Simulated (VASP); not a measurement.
Wanted: the native input for a VASP 6.6.1 run.

```yaml
Task: relaxation of cell and atoms
Functional: PBEsol
Potentials_or_basis: VASP PAW PBE potentials, release 64 (Sn_d)
Cutoff: 600 eV
k_mesh: 12 × 12 × 4
Occupations: fermi-dirac, width 0.1 eV
Spin: no spin polarisation
Target_pressure: 98 GPa
Dipole_correction: no
Further_INCAR_settings: ALGO = Normal; EDIFF = 1e-07; IBRION = 2; EDIFFG = -0.005; NSW = 60; ISIF = 3
```

The structure of Sn lies in POSCAR:

```
Sn
1.0
    2.8144881138      0.0000000000      0.0000000000
   -1.4072440569      2.4374182052      0.0000000000
    0.0000000000      0.0000000000      9.1470863699
Sn
4
Direct
    0.0000000000      0.0000000000      0.0000000000
    0.0000000000      0.0000000000      0.5000000000
    0.3333333333      0.6666666667      0.2500000000
    0.6666666667      0.3333333333      0.7500000000
```

This isn't the form of Sn at room conditions, which is tetragonal (white tin).

One way to write it, as run:

INCAR

```
SYSTEM = Sn
PREC     = Accurate       ! precision mode
ENCUT    = 600            ! plane-wave cutoff, eV
EDIFF    = 1E-7           ! SCF threshold, eV
ISMEAR   = -1             ! smearing method
SIGMA    = 0.1            ! smearing width, eV
LREAL    = .False.        ! projectors in reciprocal space
LASPH    = .True.         ! aspherical terms in the spheres
NELM     = 60             ! most SCF steps
ALGO     = Normal         ! electronic algorithm
ISIF     = 3              ! what is computed and relaxed
LWAVE    = .False.        ! write WAVECAR
LCHARG   = .False.        ! write CHGCAR
GGA      = PS             ! functional
IBRION   = 2              ! ionic algorithm
NSW      = 60             ! ionic steps
EDIFFG   = -0.005         ! ionic threshold
PSTRESS  = 980.0
```

KPOINTS

```
Automatic mesh
0
Gamma
  12 12 4
  0 0 0
```

Potentials or basis: VASP PAW PBE potentials, release 64 (Sn_d).

The run is started by

```console
$ cat potpaw_PBE.64/Sn_d/POTCAR > POTCAR
$ mpirun -np 1 vasp_std > vasp.out
```

Results of the run:

The relaxed volume is 15.75 Å³/atom and the relaxed cell is a = 2.813 Å, b = 2.813 Å, c = 9.195 Å, α = 90.00°, β = 90.00°, γ = 120.00°. The space group after relaxing (to 0.1 Å) is P6_3/mmc (No. 194). The energy change on relaxing (the run minimises the enthalpy) is -37.6 meV/atom, the ionic steps are 5 and the pressure after relaxing is 98.0 GPa. The band gap on the k mesh is zero (bands 28 and 29 overlap by 13.68 eV).

Caveat: the cell is relaxed towards a set pressure, so the run minimises the enthalpy, not the energy; the PAW data sets were made with another functional, which shifts forces and pressure a little; spin-orbit coupling is left out, which moves the levels of the heavy elements.

Run time: 11 min on 1 thread of Intel(R) Xeon(R) Processor (Emerald Rapids) (shared host), peak memory 0.28 GiB.
